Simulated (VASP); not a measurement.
# SiC (P6_3mc) in VASP: a series of runs

SiC is run at these levels: PBE; tasks: single point, relaxation of cell and atoms.

Program: VASP 6.6.1. These are calculated values, not measurements. Logs are shortened: lines on timing, memory, paths and dates and some standing lists are left out, and cuts for length are marked.

## (1) The cell of the first run

The structure is hexagonal, space group P6_3mc (No. 186). The conventional cell has a = 3.080 Å, b = 3.080 Å, c = 5.050 Å, α = 90.00°, β = 90.00°, γ = 120.00°. Si (site symmetry 3m) has 4 C at 1.88 to 1.90 Å within 2.5 Å. Within 2.5 Å of C (site symmetry 3m) lie 4 Si at 1.88 to 1.90 Å.

## (2) Single point, PBE

The input, INCAR:

```
SYSTEM = SiC
  PREC = Accurate
  ENCUT = 600
  EDIFF = 1E-6
  ISMEAR = 0
  SIGMA = 0.1
  LREAL = .False.
  LASPH = .True.
  NELM = 120
  ALGO = Normal
  ISIF = 2
  LWAVE = .False.
  LCHARG = .False.
  GGA = PE
  NBANDS = 16
  GGA_COMPAT = .False.
```

The input, KPOINTS:

```
Automatic mesh
0
Gamma
  6 6 4
  0 0 0
```

The input, POSCAR:

```
SiC
1.0
    3.0800000000      0.0000000000      0.0000000000
   -1.5400000000      2.6673582000      0.0000000000
    0.0000000000      0.0000000000      5.0500000000
Si C
2 2
Direct
    0.3333333000      0.6666667000      0.0000000000
    0.6666667000      0.3333333000      0.5000000000
    0.3333333000      0.6666667000      0.3770000000
    0.6666667000      0.3333333000      0.8770000000
```

Potentials or basis: VASP PAW PBE potentials, release 64 (Si, C).

Started as:

```sh
cat potpaw_PBE.64/Si/POTCAR potpaw_PBE.64/C/POTCAR > POTCAR
mpirun -np 1 vasp_std > vasp.out
```

OUTCAR:

```text
SYSTEM = SiC
   PREC = Accurate
   ENCUT = 600
   EDIFF = 1E-6
   ISMEAR = 0
   LREAL = .False.
   LASPH = .True.
   NELM = 120
   ISIF = 2
   GGA = PE

 ion  position               nearest neighbor table
   1  0.333  0.667  0.000-   4 1.88   4 1.88   4 1.88   3 1.90   2 3.09   2 3.09   2 3.09   2 3.09
                             2 3.09   2 3.09
   2  0.667  0.333  0.500-   3 1.88   3 1.88   3 1.88   4 1.90   1 3.09   1 3.09   1 3.09   1 3.09
                             1 3.09   1 3.09
   3  0.333  0.667  0.377-   2 1.88   2 1.88   2 1.88   1 1.90
   4  0.667  0.333  0.877-   1 1.88   1 1.88   1 1.88   2 1.90

  LATTYP: Found a hexagonal cell.
 ALAT       =     3.0800000000
 C/A-ratio  =     1.6396103896

  Lattice vectors:

 A1 = (   3.0800000000,   0.0000000000,   0.0000000000)
 A2 = (  -1.5400000000,   2.6673582000,   0.0000000000)
 A3 = (   0.0000000000,   0.0000000000,   5.0500000000)

Analysis of symmetry for initial positions (statically):
=====================================================================
 Subroutine PRICEL returns:
 Original cell was already a primitive cell.

 Routine SETGRP: Setting up the symmetry group for a
 hexagonal supercell.

 Subroutine GETGRP returns: Found 12 space group operations
 (whereof  6 operations were pure point group operations)
 out of a pool of 24 trial point group operations.

The static configuration has the point symmetry C_3v.
 The point group associated with its full space group is C_6v.

Analysis of symmetry for dynamics (positions and initial velocities):
=====================================================================
 Subroutine PRICEL returns:
 Original cell was already a primitive cell.

 Routine SETGRP: Setting up the symmetry group for a
 hexagonal supercell.

 Subroutine GETGRP returns: Found 12 space group operations
 (whereof  6 operations were pure point group operations)
 out of a pool of 24 trial point group operations.

The dynamic configuration has the point symmetry C_3v.
 The point group associated with its full space group is C_6v.

 Subroutine INISYM returns: Found 12 space group operations
 (whereof  6 operations are pure point group operations),
 and found     1 'primitive' translations

----------------------------------------------------------------------------------------

                                     Primitive cell

  volume of cell :      41.4881

  direct lattice vectors                    reciprocal lattice vectors
     3.080000000  0.000000000  0.000000000     0.324675325  0.187451389  0.000000000
    -1.540000000  2.667358200  0.000000000     0.000000000  0.374902778  0.000000000
     0.000000000  0.000000000  5.050000000     0.000000000  0.000000000  0.198019802

  length of vectors
     3.080000000  3.079999962  5.050000000     0.374902774  0.374902778  0.198019802

  position of ions in fractional coordinates (direct lattice)
     0.333333300  0.666666700  0.000000000
     0.666666700  0.333333300  0.500000000
     0.333333300  0.666666700  0.377000000
     0.666666700  0.333333300  0.877000000

  ion indices of the primitive-cell ions
   primitive index   ion index
                 1           1
                 2           2
                 3           3
                 4           4

----------------------------------------------------------------------------------------

 KPOINTS: Automatic mesh

Automatic generation of k-mesh.
 Grid dimensions read from file:
 generate k-points for:    6    6    4

 Generating k-lattice:

  Cartesian coordinates                     Fractional coordinates (reciprocal lattice)
     0.054112554  0.031241898  0.000000000     0.166666667  0.000000000  0.000000000
     0.000000000  0.062483796  0.000000000     0.000000000  0.166666667  0.000000000
     0.000000000  0.000000000  0.049504950     0.000000000  0.000000000  0.250000000

  Length of vectors
     0.062483796  0.062483796  0.049504950

  Shift w.r.t. Gamma in fractional coordinates (k-lattice)
     0.000000000  0.000000000  0.000000000

 Subroutine IBZKPT returns following result:
 ===========================================

 Found     21 irreducible k-points:

 Following reciprocal coordinates:
            Coordinates               Weight
  0.000000  0.000000  0.000000      1.000000
  0.166667  0.000000  0.000000      6.000000
  0.333333  0.000000  0.000000      6.000000
  0.500000  0.000000  0.000000      3.000000
  0.166667  0.166667  0.000000      6.000000
  0.333333  0.166667  0.000000     12.000000
[... 13 lines left out ...]
  0.333333  0.166667  0.500000     12.000000
  0.333333  0.333333  0.500000      2.000000
   k-points           NKPTS =     21   k-points in BZ     NKDIM =     21   number of bands    NBANDS=     16
   number of dos      NEDOS =    301   number of ions     NIONS =      4
   total plane-waves  NPLWV =  31360
   dimension x,y,z NGX =    28 NGY =   28 NGZ =   40
   dimension x,y,z NGXF=    56 NGYF=   56 NGZF=   80
   ions per type =               2   2
   NGX,Y,Z   is equivalent  to a cutoff of  15.11, 15.11, 13.17 a.u.
   NGXF,Y,Z  is equivalent  to a cutoff of  30.23, 30.23, 26.34 a.u.
 SYSTEM =  SiC
   PREC   = accura    normal or accurate (medium, high low for compatibility)
   ISTART =      0    job   : 0-new  1-cont  2-samecut
   ICHARG =      2    charge: 1-file 2-atom 10-const
   ISPIN  =      1    spin polarized calculation?
   LNONCOLLINEAR =      F non collinear calculations
   LSORBIT =      F    spin-orbit coupling
   LASPH  =      T    aspherical Exc in radial PAW
   ENCUT  =  600.0 eV  44.10 Ry    6.64 a.u.   6.15  6.15 10.09*2*pi/ulx,y,z
   NELM   =    120;   NELMIN=  2; NELMDL= -5     # of ELM steps
   EDIFF  = 0.1E-05   stopping-criterion for ELM
   LREAL  =      F    real-space projection
   EDIFFG = 0.1E-04   stopping-criterion for IOM
   NSW    =      0    number of steps for IOM
   IBRION =     -1    ionic relax: 0-MD 1-quasi-New 2-CG
   NFREE  =      0    steps in history (QN), initial steepest desc. (CG)
   ISIF   =      2    stress and relaxation
   ISYM   =      2    0-nonsym 1-usesym 2-fastsym
   POTIM  = 0.5000    time-step for ionic-motion
   TEBEG  =    0.0;   TEEND  =   0.0 temperature during run
   PSTRESS=    0.0 pullay stress
   NELECT =      16.0000    total number of electrons
   NUPDOWN=      -1.0000    fix difference up-down
   EMIN   =  10.00;   EMAX   =-10.00  energy-range for DOS
   EFERMI =   0.00;   METHOD = LEGACY
   ISMEAR =     0;   SIGMA  =   0.10  broadening in eV -4-tet -1-fermi 0-gaus
   EFERMI_NEDOS =   21; number of points for ismear=-14 and -15
   IALGO  =     38    algorithm
   IMIX   =      4    mixing-type and parameters
     AMIX     =   0.40;   BMIX     =  1.00
     AMIX_MAG =   1.60;   BMIX_MAG =  1.00
  volume/ion in A,a.u.               =      10.37        69.99
  Fermi-wavevector in a.u.,A,eV,Ry     =   1.191627  2.251849 19.319933  1.419975
  Thomas-Fermi vector in A             =   2.327684
   LORBIT       =      0    0 simple, 1 ext, 2 COOP (PROOUT), +10 PAW based schemes
   GGA     = PE    functional components
   LHFCALC =     F    Hartree Fock is set to
   AEXX    =    0.0000 exact exchange contribution
   IVDW    =     0    specifies the selected vdW correction
   LEPSILON=     F    determine dielectric tensor
   LRPA    =     F    only Hartree local field effects (RPA)
 non-spin polarized calculation
 Gauss-broadening in eV      SIGMA  =   0.10
  energy-cutoff  :      600.00
  volume of cell :       41.49
 maximum number of plane-waves:      1404
 NGX is ok and might be reduce to    28

 number of electron      16.0000001 magnetization

 Free energy of the ion-electron system (eV)
  ---------------------------------------------------
  ext. energy  EPLUGINS =         0.00000000
  ---------------------------------------------------
  free energy    TOTEN  =       -30.09777280 eV

  energy without entropy =      -30.09777280  energy(sigma->0) =      -30.09777280

 E-fermi :   8.6292     XC(G=0): -11.3358

 val. band max:        8.2117810417   @ k =   0.0000   0.0000   0.0000
 cond. band min:      10.5352533068   @ k =   0.3333   0.3333   0.0000
 fundamental gap:      2.3234722651
 Fermi energy:         8.6291528842

 k-point     1 :       0.0000    0.0000    0.0000
  band No.  band energies     occupation
      1      -7.3186      2.00000
      2      -3.7634      2.00000
      3      -0.4318      2.00000
      4       6.8959      2.00000
      5       6.8959      2.00000
      6       8.1551      2.00000
[... 8 lines left out ...]
     15      17.1461      0.00000
     16      19.5653      0.00000

 k-point     2 :       0.1667    0.0000    0.0000
  band No.  band energies     occupation
      1      -6.8409      2.00000
      2      -3.3618      2.00000
      3       0.0019      2.00000
      4       4.7294      2.00000
      5       6.2111      2.00000
      6       6.6385      2.00000
[... 8 lines left out ...]
     15      17.7567      0.00000
     16      18.1115      0.00000

 k-point     3 :       0.3333    0.0000    0.0000
  band No.  band energies     occupation
      1      -5.4761      2.00000
      2      -2.4082      2.00000
      3       0.8067      2.00000
      4       2.0255      2.00000
      5       3.8516      2.00000
      6       5.2688      2.00000
[... 8 lines left out ...]
     15      19.1114      0.00000
     16      20.2404      0.00000

 k-point     4 :       0.5000    0.0000    0.0000
  band No.  band energies     occupation
      1      -4.0077      2.00000
      2      -2.5437      2.00000
      3       0.4637      2.00000
      4       1.9362      2.00000
      5       2.8256      2.00000
      6       4.8999      2.00000
[... 8 lines left out ...]
     15      18.5326      0.00000
     16      20.7011      0.00000

 k-point     5 :       0.1667    0.1667    0.0000
  band No.  band energies     occupation
      1      -5.9145      2.00000
      2      -2.6561      2.00000
      3       0.7483      2.00000
      4       2.9447      2.00000
      5       4.0829      2.00000
      6       5.4021      2.00000
[... 8 lines left out ...]
     15      18.5609      0.00000
     16      19.0061      0.00000

 k-point     6 :       0.3333    0.1667    0.0000
  band No.  band energies     occupation
      1      -4.2683      2.00000
      2      -2.1734      2.00000
      3       0.7681      2.00000
      4       2.3758      2.00000
      5       2.8601      2.00000
      6       3.5621      2.00000
[... 8 lines left out ...]
     15      19.0310      0.00000
     16      19.9049      0.00000
[... 210 lines left out ...]
 k-point    18 :       0.5000    0.0000    0.5000
  band No.  band energies     occupation
      1      -3.1419      2.00000
      2      -3.1419      2.00000
      3      -0.0261      2.00000
      4      -0.0261      2.00000
      5       5.7736      2.00000
      6       5.7736      2.00000
[... 8 lines left out ...]
     15      19.9646      0.00000
     16      19.9646      0.00000

 k-point    19 :       0.1667    0.1667    0.5000
  band No.  band energies     occupation
      1      -4.7750      2.00000
      2      -4.7750      2.00000
      3       2.8684      2.00000
      4       2.8684      2.00000
      5       5.2236      2.00000
      6       5.2236      2.00000
[... 8 lines left out ...]
     15      18.4817      0.00000
     16      18.4817      0.00000

 k-point    20 :       0.3333    0.1667    0.5000
  band No.  band energies     occupation
      1      -3.3046      2.00000
      2      -3.3046      2.00000
      3       0.7377      2.00000
      4       0.7377      2.00000
      5       4.1325      2.00000
      6       4.1325      2.00000
[... 8 lines left out ...]
     15      19.8874      0.00000
     16      19.8874      0.00000

 k-point    21 :       0.3333    0.3333    0.5000
  band No.  band energies     occupation
      1      -2.5390      2.00000
      2      -2.5390      2.00000
      3       0.4820      2.00000
      4       0.4820      2.00000
      5       2.5972      2.00000
      6       2.5972      2.00000
[... 8 lines left out ...]
     15      19.8460      0.00000
     16      19.8460      0.00000

------------------------ aborting loop because EDIFF is reached ----------------------------------------

  FORCE on cell =-STRESS in cart. coord.  units (eV):
  Direction    XX          YY          ZZ          XY          YZ          ZX
  --------------------------------------------------------------------------------------
  -------------------------------------------------------------------------------------
  Total        0.6927730      0.6927730      0.6019014     -0.0000000      0.0000000      0.0000000
  in kB       26.7533472     26.7533463     23.2440865     -0.0000000      0.0000000      0.0000000
  external PRESSURE =      25.5835933 kB  Pullay stress =       0.0000000 kB

 VOLUME and BASIS-vectors are now :
 -----------------------------------------------------------------------------
  energy-cutoff  :      600.00
  volume of cell :       41.49
      direct lattice vectors                 reciprocal lattice vectors
     3.080000000  0.000000000  0.000000000     0.324675325  0.187451389  0.000000000
    -1.540000000  2.667358200  0.000000000     0.000000000  0.374902778  0.000000000
     0.000000000  0.000000000  5.050000000     0.000000000  0.000000000  0.198019802

 POSITION                                       TOTAL-FORCE (eV/Angst)
 -----------------------------------------------------------------------------------
     -0.00000      1.77824      0.00000         0.000000      0.000000      0.089852
      1.54000      0.88912      2.52500        -0.000000     -0.000000      0.089852
     -0.00000      1.77824      1.90385         0.000000     -0.000000     -0.089852
      1.54000      0.88912      4.42885        -0.000000      0.000000     -0.089852
 -----------------------------------------------------------------------------------
    total drift:                               -0.000043      0.000025     -0.000183

  FREE ENERGIE OF THE ION-ELECTRON SYSTEM (eV)
  ---------------------------------------------------
  free  energy   TOTEN  =       -30.0977728021 eV

  energy  without entropy=      -30.0977728021  energy(sigma->0) =      -30.09777280
```

Wall time 16 s (1 thread of Intel Xeon 8481C, shared host); peak memory 0.17 GiB.

What came out:

```yaml
Free_energy: -30.0978 eV
Pressure: 2.6 GPa
Largest_force: 0.090 eV/Å
Band_gap_on_the_k_mesh: 2.32 eV (least direct gap 3.97 eV)
```

Forces in eV/Å, atoms in the order of the input:
```
Si   0.000  0.000  0.090
Si   0.000  0.000  0.090
C    0.000  0.000 -0.090
C    0.000  0.000 -0.090
```

Stress tensor (GPa, compression positive):
```
2.68 0.00 0.00
0.00 2.68 0.00
0.00 0.00 2.32
```

Levels at points of the mesh, in eV from the valence-band top:
```csv
k point,band 6,band 7,band 8,band 9,band 10,band 11
"(0.00, 0.00, 0.00)",-0.06,0.00,0.00,4.78,6.20,6.65
"(0.50, 0.00, 0.00)",-3.31,-3.24,-1.19,2.77,4.26,6.87
"(0.00, 0.00, 0.50)",-0.71,-0.71,-0.71,5.87,5.87,7.34
"(0.50, 0.00, 0.50)",-2.44,-2.29,-2.29,3.30,3.30,5.25
```

## (3) Relaxation of cell and atoms, PBE

The input, INCAR:

```
PREC = Accurate
ENCUT = 600
EDIFF = 1E-7
ISMEAR = 0
SIGMA = 0.02
LREAL = False
LASPH = True
NELM = 120
ALGO = Normal
ISIF = 3
LWAVE = False
LCHARG = False
GGA = PE
IBRION = 2
NSW = 100
EDIFFG = -0.002
GGA_COMPAT = False
NELMIN = 4
```

The input, KPOINTS:

```
Automatic mesh
0
Gamma
  12 12 6
```

POSCAR is that of step 2.

Potentials or basis: VASP PAW PBE potentials, release 64 (Si, C).

Started as:

```sh
cat potpaw_PBE.64/Si/POTCAR potpaw_PBE.64/C/POTCAR > POTCAR
mpirun -np 1 vasp_std > vasp.out
```

It took 4.1 min on 1 thread of Intel Xeon (Emerald Rapids), shared host; peak memory 0.2 GiB.

Results (log left out):

```
Free energy                           : -30.1125 eV
Relaxed volume                        : 10.49 Å³/atom
Relaxed cell                          : a = 3.091 Å, b = 3.091 Å, c = 5.073 Å, α = 90.00°, β = 90.00°, γ = 120.00°
Space group after relaxing (to 0.1 Å) : P6_3mc (No. 186)
Energy gained by relaxing             : 1.1 meV/atom
Ionic steps                           : 7
Pressure after relaxing               : 0.0 GPa
Band gap on the k mesh                : 2.30 eV (least direct gap 3.94 eV)
```

The path:
```tsv
step	energy change (eV)	largest force (eV/Å)	pressure (GPa)	volume (Å³)
1	0.0000	0.0971	2.56	41.49
2	0.0002	0.0751	-2.53	42.49
3	-0.0043	0.0104	-0.02	41.98
4	-0.0044	0.0071	-0.02	41.98
5	-0.0044	0.0077	-0.02	41.98
6	-0.0044	0.0051	0.01	41.97
7	-0.0044	0.0001	0.00	41.98
```

Final structure:
```
Si C
1.0
     3.09107    0.00000    0.00000
    -1.54553    2.67694    0.00000
     0.00000    0.00000    5.07294
Si C
2 2
Direct
  0.33333 0.66667 0.00058
  0.66667 0.33333 0.50058
  0.33333 0.66667 0.37642
  0.66667 0.33333 0.87642
```

Levels at points of the mesh, in eV from the valence-band top:
| k point | band 5 | band 6 | band 7 | band 8 | band 9 | band 10 | band 11 | band 12 |
| --- | --- | --- | --- | --- | --- | --- | --- | --- |
| (0.00, 0.00, 0.00) | -1.31 | -0.11 | 0.00 | 0.00 | 4.68 | 6.05 | 6.58 | 6.58 |
| (0.50, 0.00, 0.00) | -5.38 | -3.29 | -3.24 | -1.19 | 2.75 | 4.21 | 6.77 | 7.07 |
| (0.00, 0.00, 0.50) | -0.71 | -0.71 | -0.71 | -0.71 | 5.77 | 5.77 | 7.27 | 7.27 |
| (0.50, 0.00, 0.50) | -2.42 | -2.42 | -2.31 | -2.31 | 3.25 | 3.25 | 5.19 | 5.19 |
